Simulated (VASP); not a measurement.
# TiCo (Pm-3m) in VASP: settings compared

TiCo is run at these levels: PBEsol+D4, RPBE+D3(BJ), RPBE+D4, r2SCAN+D3(BJ); tasks: relaxation of cell and atoms, single point.

Everything below comes from runs of VASP 6.6.1. Logs are shortened: lines on timing, memory, paths and dates and some standing lists are left out, and cuts for length are marked.

### Step 1. The cell of the first run

The structure is cubic, space group Pm-3m (No. 221). Conventional cell: a = 2.986 Å, b = 2.986 Å, c = 2.986 Å, α = 90.00°, β = 90.00°, γ = 90.00°. Co (site symmetry m-3m) has 8 Ti at 2.59 Å and 6 Co at 2.99 Å within 3.4 Å. Within 3.4 Å of Ti (site symmetry m-3m) lie 8 Co at 2.59 Å and 6 Ti at 2.99 Å.

### Step 2. Relaxation of cell and atoms, PBEsol+D4, collinear spin, ferromagnetic start

The input, INCAR:

```
PREC = Accurate ; ENCUT = 600
EDIFF = 1E-6 ; ISMEAR = -1
SIGMA = 0.05 ; LREAL = False
LASPH = True ; NELM = 150
ALGO = Normal ; ISIF = 3
LWAVE = False ; LCHARG = False
ISPIN = 2 ; MAGMOM = 2 1
LORBIT = 11 ; LMAXMIX = 4
GGA = PS ; IVDW = 13
IBRION = 2 ; NSW = 60
EDIFFG = -0.01
```

The input, KPOINTS:

```
Automatic mesh
0
Gamma
  9 9 9
```

The input, POSCAR:

```
TiCo
1.0
    2.9861109900      0.0000000000      0.0000000000
    0.0000000000      2.9861109900      0.0000000000
    0.0000000000      0.0000000000      2.9861109900
Co Ti
1 1
Direct
    0.5000000000      0.5000000000      0.5000000000
    0.0000000000      0.0000000000      0.0000000000
```

Potentials or basis: VASP PAW PBE potentials, release 64 (Co, Ti_sv).

Launch:

```console
cat potpaw_PBE.64/Co/POTCAR potpaw_PBE.64/Ti_sv/POTCAR > POTCAR
mpirun -np 1 vasp_std > vasp.out
```

OUTCAR:

```text
PREC = Accurate
   ENCUT = 600
   EDIFF = 1E-6
   ISMEAR = -1
   LREAL = False
   LASPH = True
   NELM = 150
   ISIF = 3
   ISPIN = 2
   LORBIT = 11
   GGA = PS
   IVDW = 13
   IBRION = 2
   NSW = 60
   EDIFFG = -0.01

 ion  position               nearest neighbor table
   1  0.500  0.500  0.500-   2 2.59   2 2.59   2 2.59   2 2.59   2 2.59   2 2.59   2 2.59   2 2.59

   2  0.000  0.000  0.000-   1 2.59   1 2.59   1 2.59   1 2.59   1 2.59   1 2.59   1 2.59   1 2.59

  LATTYP: Found a simple cubic cell.
 ALAT       =     2.9861109900

  Lattice vectors:

 A1 = (   2.9861109900,   0.0000000000,   0.0000000000)
 A2 = (   0.0000000000,   2.9861109900,   0.0000000000)
 A3 = (   0.0000000000,   0.0000000000,   2.9861109900)

Analysis of symmetry for initial positions (statically):
=====================================================================
 Subroutine PRICEL returns:
 Original cell was already a primitive cell.

 Routine SETGRP: Setting up the symmetry group for a
 simple cubic supercell.

 Subroutine GETGRP returns: Found 48 space group operations
 (whereof 48 operations were pure point group operations)
 out of a pool of 48 trial point group operations.

The static configuration has the point symmetry O_h .

Analysis of symmetry for dynamics (positions and initial velocities):
=====================================================================
 Subroutine PRICEL returns:
 Original cell was already a primitive cell.

 Routine SETGRP: Setting up the symmetry group for a
 simple cubic supercell.

 Subroutine GETGRP returns: Found 48 space group operations
 (whereof 48 operations were pure point group operations)
 out of a pool of 48 trial point group operations.

The dynamic configuration has the point symmetry O_h .

Analysis of structural, dynamic, and magnetic symmetry:
=====================================================================
 Subroutine PRICEL returns:
 Original cell was already a primitive cell.

 Routine SETGRP: Setting up the symmetry group for a
 simple cubic supercell.

 Subroutine GETGRP returns: Found 48 space group operations
 (whereof 48 operations were pure point group operations)
 out of a pool of 48 trial point group operations.

The overall configuration has the point symmetry O_h .

 Subroutine INISYM returns: Found 48 space group operations
 (whereof 48 operations are pure point group operations),
 and found     1 'primitive' translations

----------------------------------------------------------------------------------------

[... 91 lines left out ...]
   NELM   =    150;   NELMIN=  2; NELMDL= -5     # of ELM steps
   EDIFF  = 0.1E-05   stopping-criterion for ELM
   LREAL  =      F    real-space projection
   EDIFFG = -.1E-01   stopping-criterion for IOM
   NSW    =     60    number of steps for IOM
   IBRION =      2    ionic relax: 0-MD 1-quasi-New 2-CG
   NFREE  =      1    steps in history (QN), initial steepest desc. (CG)
   ISIF   =      3    stress and relaxation
   ISYM   =      2    0-nonsym 1-usesym 2-fastsym
   POTIM  = 0.5000    time-step for ionic-motion
   TEBEG  =    0.0;   TEEND  =   0.0 temperature during run
   PSTRESS=    0.0 pullay stress
   NELECT =      21.0000    total number of electrons
   NUPDOWN=      -1.0000    fix difference up-down
   EMIN   =  10.00;   EMAX   =-10.00  energy-range for DOS
   EFERMI =   0.00;   METHOD = LEGACY
   ISMEAR =    -1;   SIGMA  =   0.05  broadening in eV -4-tet -1-fermi 0-gaus
   EFERMI_NEDOS =   21; number of points for ismear=-14 and -15
   IALGO  =     38    algorithm
   IMIX   =      4    mixing-type and parameters
     AMIX     =   0.40;   BMIX     =  1.00
     AMIX_MAG =   1.60;   BMIX_MAG =  1.00
  volume/ion in A,a.u.               =      13.31        89.84
  Fermi-wavevector in a.u.,A,eV,Ry     =   1.512546  2.858298 31.127355  2.287796
  Thomas-Fermi vector in A             =   2.622456
   LORBIT       =     11    0 simple, 1 ext, 2 COOP (PROOUT), +10 PAW based schemes
   GGA     = PS    functional components
   LHFCALC =     F    Hartree Fock is set to
   AEXX    =    0.0000 exact exchange contribution
   IVDW    =    13    specifies the selected vdW correction
   LEPSILON=     F    determine dielectric tensor
   LRPA    =     F    only Hartree local field effects (RPA)
 conjugate gradient relaxation of ions
 spin polarized calculation
  energy-cutoff  :      600.00
  volume of cell :       26.63
 maximum number of plane-waves:       905
 NGX is ok and might be reduce to    24

--------------------------------------- Ionic step        1  -------------------------------------------

 number of electron      20.9999983 magnetization       0.6702732

 Free energy of the ion-electron system (eV)
  ---------------------------------------------------
  ext. energy  EPLUGINS =         0.00000000
  ---------------------------------------------------
  free energy    TOTEN  =       -16.87894256 eV

  energy without entropy =      -16.86030073  energy(sigma->0) =      -16.86962165

 E-fermi :   9.7929     XC(G=0): -12.7324

 val. band max:        9.7649211060   @ k =   0.4444   0.3333   0.2222
 cond. band min:       9.8159127652   @ k =   0.4444   0.4444   0.2222
 fundamental gap:      0.0509916592
 Fermi energy:         9.7928720464

 spin component 1

 k-point     1 :       0.0000    0.0000    0.0000
  band No.  band energies     occupation
      1     -47.1518      1.00000
      2     -23.3437      1.00000
      3     -23.3437      1.00000
      4     -23.3437      1.00000
      5       2.0693      1.00000
      6       5.7069      1.00000
[... 986 lines left out ...]
--------------------------------------- Ionic step        3  -------------------------------------------

 number of electron      21.0000013 magnetization       0.5510747

 Free energy of the ion-electron system (eV)
  ---------------------------------------------------
  ext. energy  EPLUGINS =         0.00000000
  ---------------------------------------------------
  free energy    TOTEN  =       -16.91551865 eV

  energy without entropy =      -16.89896874  energy(sigma->0) =      -16.90724370

 E-fermi :  10.6300     XC(G=0): -13.0761

 val. band max:       10.6151697348   @ k =   0.4444   0.3333   0.3333
 cond. band min:      10.6373614575   @ k =   0.3333   0.1111   0.0000
 fundamental gap:      0.0221917227
 Fermi energy:        10.6299894476

 spin component 1

 k-point     1 :       0.0000    0.0000    0.0000
  band No.  band energies     occupation
      1     -46.2281      1.00000
      2     -22.3991      1.00000
      3     -22.3991      1.00000
      4     -22.3991      1.00000
      5       2.6457      1.00000
      6       6.2673      1.00000
[... 940 lines left out ...]
  FREE ENERGIE OF THE ION-ELECTRON SYSTEM (eV)
  ---------------------------------------------------
  free  energy   TOTEN  =       -17.2911133119 eV

  energy  without entropy=      -17.2745634109  energy(sigma->0) =      -17.28283836

 reached required accuracy - stopping structural energy minimisation

 total charge

# of ion       s       p       d       tot
------------------------------------------
    1        0.549   0.489   7.367   8.405
    2        2.263   6.203   1.916  10.382
--------------------------------------------------
tot          2.812   6.692   9.283  18.787

 magnetization (x)

# of ion       s       p       d       tot
------------------------------------------
    1        0.023  -0.004   0.572   0.591
    2       -0.002  -0.008  -0.008  -0.017
--------------------------------------------------
tot          0.021  -0.011   0.564   0.574
```

CONTCAR:

```text
TiCo
   1.00000000000000
     2.9239630542509234    0.0000000000000000   -0.0000000000000000
    -0.0000000000000000    2.9239630542509234    0.0000000000000000
    -0.0000000000000000    0.0000000000000000    2.9239630542509234
  Co              Ti
     1     1
Direct
     0.5000000000000000    0.5000000000000000    0.5000000000000000
     0.0000000000000000    0.0000000000000000    0.0000000000000000

  0.00000000E+00  0.00000000E+00  0.00000000E+00
  0.00000000E+00  0.00000000E+00  0.00000000E+00
```

Wall time 40 s (1 thread of Intel Xeon 6975P-C (Granite Rapids), shared host); peak memory 0.17 GiB.

Results:

* Free energy: -17.2911 eV
* Relaxed volume: 12.50 Å³/atom
* Relaxed cell: a = 2.924 Å, b = 2.924 Å, c = 2.924 Å, α = 90.00°, β = 90.00°, γ = 90.00°
* Space group after relaxing (to 0.1 Å): Pm-3m (No. 221)
* Energy gained by relaxing: 29.1 meV/atom
* Ionic steps: 3
* Pressure after relaxing: 0.0 GPa
* Net moment: 0.55 μB per cell
* Site moments: Co +0.59; Ti -0.02 μB
* Valence electrons inside the program's atomic spheres: Co 8.40; Ti 10.38
* Dispersion energy per atom: -0.188 eV

The path:
```tsv
step	energy change (eV)	largest force (eV/Å)	pressure (GPa)	volume (Å³)
1	0.0000	0.0000	-10.65	26.63
2	0.0136	0.0000	15.14	23.36
3	-0.0581	0.0000	-0.04	25.00
```

Final structure:
```cif
data_structure
_symmetry_space_group_name_H-M 'P 1'
_symmetry_Int_Tables_number 1
_cell_length_a 2.9240
_cell_length_b 2.9240
_cell_length_c 2.9240
_cell_angle_alpha 90.000
_cell_angle_beta 90.000
_cell_angle_gamma 90.000
_cell_volume 25.00
loop_
_atom_site_label
_atom_site_type_symbol
_atom_site_fract_x
_atom_site_fract_y
_atom_site_fract_z
_atom_site_occupancy
Co1 Co 0.50000 0.50000 0.50000 1
Ti1 Ti 0.00000 0.00000 0.00000 1
```

Caveat: the PAW data sets were made with another functional, which shifts forces and pressure a little.

### Step 3. Relaxation of cell and atoms, RPBE+D3(BJ), collinear spin, ferromagnetic start

The input, INCAR:

```
SYSTEM = TiCo
  PREC = Accurate
  ENCUT = 600
  EDIFF = 1E-6
  ISMEAR = -1
  SIGMA = 0.05
  LREAL = .FALSE.
  LASPH = .TRUE.
  NELM = 150
  ALGO = Normal
  ISIF = 3
  LWAVE = .FALSE.
  LCHARG = .FALSE.
  ISPIN = 2
  MAGMOM = 2 1
  LORBIT = 11
  LMAXMIX = 4
  GGA = RP
  IVDW = 12
  IBRION = 2
  NSW = 60
  EDIFFG = -0.01
```

The input, KPOINTS:

```
Automatic mesh
0
G
  9 9 9
  0 0 0
```

POSCAR is that of step 2.

Potentials or basis: VASP PAW PBE potentials, release 64 (Co, Ti_sv).

Launch:

```console
cat potpaw_PBE.64/Co/POTCAR potpaw_PBE.64/Ti_sv/POTCAR > POTCAR
mpirun -np 1 vasp_std > vasp.out
```

Run time: 59 s. Hardware: 1 thread of Intel Xeon 6975P-C (Granite Rapids), shared host; peak memory 0.18 GiB.

The run converged. Its results:

| Property | Result |
| --- | --- |
| Free energy | -21.2992 eV |
| Relaxed volume | 10.93 Å³/atom |
| Relaxed cell | a = 2.796 Å, b = 2.796 Å, c = 2.796 Å, α = 90.00°, β = 90.00°, γ = 90.00° |
| Space group after relaxing (to 0.1 Å) | Pm-3m (No. 221) |
| Energy gained by relaxing | 286.8 meV/atom |
| Ionic steps | 5 |
| Pressure after relaxing | 0.0 GPa |
| Net moment | 0.00 μB per cell |
| Valence electrons inside the program's atomic spheres | Co 8.68; Ti 10.62 |
| Dispersion energy per atom | -3.653 eV |

Step by step:
| step | energy change (eV) | largest force (eV/Å) | pressure (GPa) | volume (Å³) |
| --- | --- | --- | --- | --- |
| 1 | 0.0000 | 0.0000 | -33.93 | 26.63 |
| 2 | 0.6564 | 0.0000 | 101.47 | 17.17 |
| 3 | -0.5695 | 0.0000 | -3.85 | 22.21 |
| 4 | -0.5735 | 0.0000 | -0.98 | 21.95 |
| 5 | -0.5737 | 0.0000 | 0.00 | 21.87 |

Final structure:
```cif
data_structure
_symmetry_space_group_name_H-M 'P 1'
_symmetry_Int_Tables_number 1
_cell_length_a 2.7963
_cell_length_b 2.7963
_cell_length_c 2.7963
_cell_angle_alpha 90.000
_cell_angle_beta 90.000
_cell_angle_gamma 90.000
_cell_volume 21.87
loop_
_atom_site_label
_atom_site_type_symbol
_atom_site_fract_x
_atom_site_fract_y
_atom_site_fract_z
_atom_site_occupancy
Co1 Co 0.50000 0.50000 0.50000 1
Ti1 Ti 0.00000 0.00000 0.00000 1
```

Levels at points of the mesh, in eV from the Fermi level:
Spin up:
| k point | band 6 | band 7 | band 8 | band 9 | band 10 | band 11 | band 12 | band 13 | band 14 | band 15 |
| --- | --- | --- | --- | --- | --- | --- | --- | --- | --- | --- |
| (0.00, 0.00, 0.00) | -4.96 | -4.96 | -1.91 | -1.91 | -1.91 | 0.93 | 0.93 | 3.45 | 3.45 | 3.45 |
Spin down:
```
           k point  band 7  band 8  band 9  band 10  band 11  band 12  band 13  band 14
(0.00, 0.00, 0.00)   -4.96   -1.90   -1.90    -1.90     0.93     0.93     3.45     3.45
```

Caveat: the volume moved by over 15 % at a fixed basis, so the end points are rough; the dispersion term is far too large for a dense solid, which distorts pressure and volume; the moments typed at the start vanished in this run; the PAW data sets were made with another functional, which shifts forces and pressure a little.

### Step 4. Relaxation of cell and atoms, RPBE+D4, collinear spin, ferromagnetic start

The input, INCAR:

```
SYSTEM = TiCo
ALGO     = Normal         ! electronic algorithm
EDIFF    = 1E-7           ! SCF threshold, eV
EDIFFG   = -0.01          ! ionic threshold
ENCUT    = 600            ! plane-wave cutoff, eV
GGA      = RP             ! functional
IBRION   = 2              ! ionic algorithm
ISIF     = 3              ! what is computed and relaxed
ISMEAR   = -1             ! smearing method
ISPIN    = 2              ! spin polarisation
IVDW     = 13             ! dispersion correction
LASPH    = .True.         ! aspherical terms in the spheres
LCHARG   = .False.        ! write CHGCAR
LMAXMIX  = 4              ! l up to which the mixer works
LORBIT   = 11             ! projections on sites
LREAL    = .False.        ! projectors in reciprocal space
LWAVE    = .False.        ! write WAVECAR
MAGMOM   = 2 1            ! initial moments
NELM     = 150            ! most SCF steps
NSW      = 60             ! ionic steps
PREC     = Accurate       ! precision mode
SIGMA    = 0.05           ! smearing width, eV
```

The input, KPOINTS:

```
k-points
0
Gamma
  9 9 9
  0 0 0
```

POSCAR is that of step 3.

Launch:

```console
cat potpaw_PBE.64/Co/POTCAR potpaw_PBE.64/Ti_sv/POTCAR > POTCAR
mpirun -np 1 vasp_std > vasp.out
```

It took 40 s on 1 thread of Intel Xeon 6975P-C (Granite Rapids), shared host; peak memory 0.17 GiB.

It converged, with:

```
Free energy                                           : -15.8768 eV
Relaxed volume                                        : 13.04 Å³/atom
Relaxed cell                                          : a = 2.966 Å, b = 2.966 Å, c = 2.966 Å, α = 90.00°, β = 90.00°, γ = 90.00°
Space group after relaxing (to 0.1 Å)                 : Pm-3m (No. 221)
Energy gained by relaxing                             : 2.8 meV/atom
Ionic steps                                           : 3
Pressure after relaxing                               : 0.1 GPa
Net moment                                            : 0.80 μB per cell
Site moments                                          : Co +0.89; Ti -0.03 μB
Valence electrons inside the program's atomic spheres : Co 8.32; Ti 10.31
Dispersion energy per atom                            : -0.586 eV
```

The path:
| step | energy change (eV) | largest force (eV/Å) | pressure (GPa) | volume (Å³) |
| --- | --- | --- | --- | --- |
| 1 | 0.0000 | 0.0000 | -3.26 | 26.63 |
| 2 | -0.0010 | 0.0000 | 3.20 | 25.60 |
| 3 | -0.0057 | 0.0000 | 0.07 | 26.08 |

Final structure:
```yaml
crystal:
  lattice:
    - [2.96551, 0.00000, 0.00000]
    - [0.00000, 2.96551, 0.00000]
    - [0.00000, 0.00000, 2.96551]
  atoms:
    - { symbol: Co, position: [0.50000, 0.50000, 0.50000] }
    - { symbol: Ti, position: [0.00000, 0.00000, 0.00000] }
```

Levels at points of the mesh, in eV from the Fermi level:
Spin up:
| k point | band 7 | band 8 | band 9 | band 10 | band 11 | band 12 | band 13 | band 14 | band 15 | band 16 |
| --- | --- | --- | --- | --- | --- | --- | --- | --- | --- | --- |
| (0.00, 0.00, 0.00) | -4.30 | -1.93 | -1.93 | -1.93 | 0.48 | 0.48 | 2.71 | 2.71 | 2.71 | 9.07 |
Spin down:
```
           k point  band 6  band 7  band 8  band 9  band 10  band 11  band 12  band 13  band 14  band 15
(0.00, 0.00, 0.00)   -3.65   -3.65   -1.41   -1.41    -1.41     1.02     1.02     2.81     2.81     2.81
```

Caveat: the PAW data sets were made with another functional, which shifts forces and pressure a little.

### Step 5. Single point, r2SCAN+D3(BJ), collinear spin, ferromagnetic start

POSCAR is that of step 4.

The input, INCAR.step1:

```
SYSTEM = TiCo
  PREC = Accurate
  ENCUT = 760
  ISMEAR = -1
  SIGMA = 0.025
  LREAL = .False.
  LASPH = .True.
  NELM = 200
  ISPIN = 2
  MAGMOM = 2 1
  LMAXMIX = 4
  NBANDS = 26
  GGA = PE
  ALGO = Normal
  EDIFF = 1E-5
  LWAVE = .True.
  LCHARG = .False.
  GGA_COMPAT = .False.
```

The input, INCAR.step2:

```
SYSTEM = TiCo
  PREC = Accurate
  ENCUT = 760
  EDIFF = 1E-6
  ISMEAR = -1
  SIGMA = 0.025
  LREAL = .False.
  LASPH = .True.
  NELM = 200
  ALGO = Normal
  ISIF = 2
  LWAVE = .False.
  LCHARG = .True.
  ISPIN = 2
  MAGMOM = 2 1
  LORBIT = 11
  LMAXMIX = 4
  METAGGA = R2SCAN
  LMIXTAU = .True.
  IVDW = 12
  VDW_S6 = 1.0
  VDW_S8 = 0.78981345
  VDW_A1 = 0.49484001
  VDW_A2 = 5.73083694
  LELF = .True.
  LVHAR = .True.
  NBANDS = 26
  ISTART = 1
  GGA_COMPAT = .False.
```

The input, KPOINTS:

```
regular mesh
0
Gamma
  9 9 9
  0 0 0
```

Potentials or basis: VASP PAW PBE potentials, release 64 (Co_sv, Ti_sv).

Launch:

```console
cat potpaw_PBE.64/Co_sv/POTCAR potpaw_PBE.64/Ti_sv/POTCAR > POTCAR
cp INCAR.step1 INCAR
mpirun -np 1 vasp_std > vasp.out
cp INCAR.step2 INCAR
mpirun -np 1 vasp_std > vasp.out
```

Wall time 4.9 min (1 thread of Intel Xeon Platinum 8259CL at 2.50GHz (Skylake/Cascade Lake), shared host); peak memory 0.24 GiB.

It converged, with:

```
Free energy                                           : -27.5921 eV
Pressure                                              : -2.2 GPa
Net moment                                            : 0.85 μB per cell
Site moments                                          : Co +1.40; Ti -0.32 μB
Valence electrons inside the program's atomic spheres : Co 15.10; Ti 10.25
Dispersion energy per atom                            : -0.253 eV
```

Levels at points of the mesh, in eV from the Fermi level:
Spin up:
```csv
k point,band 11,band 12,band 13,band 14,band 15,band 16,band 17,band 18,band 19,band 20
"(0.00, 0.00, 0.00)",-4.73,-2.36,-2.36,-2.36,0.61,0.61,2.93,2.93,2.93,9.24
```
Spin down:
| k point | band 12 | band 13 | band 14 | band 15 | band 16 | band 17 |
| --- | --- | --- | --- | --- | --- | --- |
| (0.00, 0.00, 0.00) | -1.41 | -1.41 | -1.41 | 1.61 | 1.61 | 2.90 |

Caveat: the PAW data sets were made with another functional, which shifts forces and pressure a little.

### Step 6. Overview

| task | level | potentials or basis | cell | cutoff (eV) | smearing | gap on the mesh (eV) | pressure (GPa) | moment (μB) | relaxed volume (Å³/atom) |
| --- | --- | --- | --- | --- | --- | --- | --- | --- | --- |
| relaxation of cell and atoms | PBEsol+D4 | VASP PAW PBE potentials, release 64 (Co, Ti_sv) | relaxed | 600 | fermi-dirac 0.05 eV | none | 0.0 | 0.55 | 12.50 |
| relaxation of cell and atoms | RPBE+D4 | VASP PAW PBE potentials, release 64 (Co, Ti_sv) | relaxed | 600 | fermi-dirac 0.05 eV | none | 0.1 | 0.80 | 13.04 |
| single point | r2SCAN+D3(BJ) | VASP PAW PBE potentials, release 64 (Co_sv, Ti_sv) | as given | 760 | fermi-dirac 0.025 eV | none | -2.2 | 0.85 | - |

Alike in all rows: spin collinear, ferromagnetic start; k mesh 9 × 9 × 9.

Caveats: the PAW data sets were made with another functional, which shifts forces and pressure a little.

Absolute energies hang on the potentials; compare differences alone.

The gap in the log of VASP goes by the Fermi energy; the results here count the filled bands.